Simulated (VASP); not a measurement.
Wanted: the native input for a VASP 6.6.1 run.

```yaml
Task: single point
Functional: B3LYP
Potentials_or_basis: VASP PAW PBE potentials, release 64 (Hf_pv, Ge_d)
Cutoff: 520 eV
k_mesh: 4 × 4 × 4
Occupations: fermi-dirac, width 0.05 eV
Spin: no spin polarisation
Dipole_correction: no
Grid_for_exact_exchange_PRECFOCK: Normal
Further_INCAR_settings: ALGO = Normal; EDIFF = 1e-06; NBANDS = 19
Share_of_exact_exchange: 0.2
```

Crystal: HfGe.

```
Hf Ge
1.0
     3.50084    0.00000    0.00000
     0.00000    3.50084    0.00000
     0.00000    0.00000    3.50084
Hf Ge
1 1
Direct
  0.00000 0.00000 0.00000
  0.50000 0.50000 0.50000
```

These files were run (other wordings do the same):

POSCAR

```
HfGe
1.0
    3.5008378700      0.0000000000      0.0000000000
    0.0000000000      3.5008378700      0.0000000000
    0.0000000000      0.0000000000      3.5008378700
Hf Ge
1 1
Direct
    0.0000000000      0.0000000000      0.0000000000
    0.5000000000      0.5000000000      0.5000000000
```

INCAR.step1

```
ALGO     = Normal         # electronic algorithm
EDIFF    = 1E-5           # SCF threshold, eV
ENCUT    = 520            # plane-wave cutoff, eV
GGA      = PE             # functional
ISIF     = 2              # what is computed and relaxed
ISMEAR   = -1             # smearing method
LASPH    = T              # aspherical terms in the spheres
LCHARG   = F              # write CHGCAR
LREAL    = F              # projectors in reciprocal space
LWAVE    = T              # write WAVECAR
NBANDS   = 19             # bands
NELM     = 80             # most SCF steps
PREC     = Accurate       # precision mode
SIGMA    = 0.05           # smearing width, eV
```

INCAR.step2

```
AEXX     = 0.2            # exact-exchange fraction
AGGAC    = 0.81         
AGGAX    = 0.72         
ALDAC    = 0.19         
ALGO     = Normal         # electronic algorithm
EDIFF    = 1E-6           # SCF threshold, eV
ENCUT    = 520            # plane-wave cutoff, eV
GGA      = B3             # functional
ISIF     = 2              # what is computed and relaxed
ISMEAR   = -1             # smearing method
ISTART   = 1            
LASPH    = T              # aspherical terms in the spheres
LCHARG   = F              # write CHGCAR
LHFCALC  = T              # exact exchange
LREAL    = F              # projectors in reciprocal space
LWAVE    = F              # write WAVECAR
NBANDS   = 19             # bands
NELM     = 80             # most SCF steps
PREC     = Accurate       # precision mode
PRECFOCK = Normal       
SIGMA    = 0.05           # smearing width, eV
```

KPOINTS

```
k-points
0
Gamma
  4 4 4
```

Potentials or basis: VASP PAW PBE potentials, release 64 (Hf_pv, Ge_d).

Run with:

```bash
$ cat potpaw_PBE.64/Hf_pv/POTCAR potpaw_PBE.64/Ge_d/POTCAR > POTCAR
$ cp INCAR.step1 INCAR
$ mpirun -np 1 vasp_std > vasp.out
$ cp INCAR.step2 INCAR
$ mpirun -np 1 vasp_std > vasp.out
```

It gave:

```json
{
 "Pressure": "-9.0 GPa",
 "Band gap on the k mesh": "zero (bands 12 and 13 overlap by 2.61 eV)"
}
```

Caveat: the k points lie up to 0.45 Å⁻¹ apart, too coarse for converged energies and pressures of a metal; the PAW data sets were made with another functional, which shifts forces and pressure a little; spin-orbit coupling is left out, which moves the levels of the heavy elements.

Wall time 9.8 min on 1 thread of Intel Xeon 8481C, with other jobs on the host, peak memory 0.18 GiB.
